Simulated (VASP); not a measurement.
Set up this calculation in VASP 6.6.1, as the native input.

```
Task                   : single point
Functional             : PBE
Potentials or basis    : VASP PAW PBE potentials, release 64 (Be, Sn_d, S)
Cutoff                 : 600 eV
k mesh                 : 3 × 3 × 3
Occupations            : gaussian, width 0.15 eV
Spin                   : no spin polarisation
Dipole correction      : no
Further INCAR settings : ALGO = Normal; EDIFF = 1e-06; NBANDS = 33
```

The structure of BeSn2S3 lies in POSCAR:

```
BeSn2S3
1.0
    3.4251491038     -4.7464096751      0.0000000000
    3.4251491038      4.7464096751      0.0000000000
    0.0000000000      0.0000000000      4.6639113808
Be Sn S
1 2 3
Direct
    0.5000000000      0.5000000000      0.0000000000
    0.0000000000      0.5000000000      0.5000000000
    0.5000000000      0.0000000000      0.5000000000
    0.3029308240      0.6970691760      0.0000000000
    0.6970691760      0.3029308240      0.0000000000
    0.0000000000      0.0000000000      0.5000000000
```

The cell was generated, and may not be a known phase.

One way to write it, as run:

INCAR

```
SYSTEM = BeSn2S3
  PREC = Accurate
  ENCUT = 600
  EDIFF = 1E-6
  ISMEAR = 0
  SIGMA = 0.15
  LREAL = .False.
  LASPH = .True.
  NELM = 120
  ALGO = Normal
  ISIF = 2
  LWAVE = .False.
  LCHARG = .False.
  GGA = PE
  NBANDS = 33
  GGA_COMPAT = .False.
```

KPOINTS

```
Automatic mesh
0
Gamma
  3 3 3
  0 0 0
```

Potentials or basis: VASP PAW PBE potentials, release 64 (Be, Sn_d, S).

The run is started by

```console
$ cat potpaw_PBE.64/Be/POTCAR potpaw_PBE.64/Sn_d/POTCAR potpaw_PBE.64/S/POTCAR > POTCAR
$ mpirun -np 1 vasp_std > vasp.out
```

Results of the run:

| Property | Result |
| --- | --- |
| Pressure | 0.2 GPa |
| Largest force | 0.011 eV/Å |
| Band gap on the k mesh | zero (bands 24 and 25 overlap by 0.12 eV) |

Caveat: the k points lie up to 0.45 Å⁻¹ apart; semilocal functionals underestimate gaps, and a narrow one can read as zero; spin-orbit coupling is left out, which moves the levels of the heavy elements.

It took 66 s on 1 thread of Intel Xeon 8481C, on a shared host, peak memory 0.31 GiB.
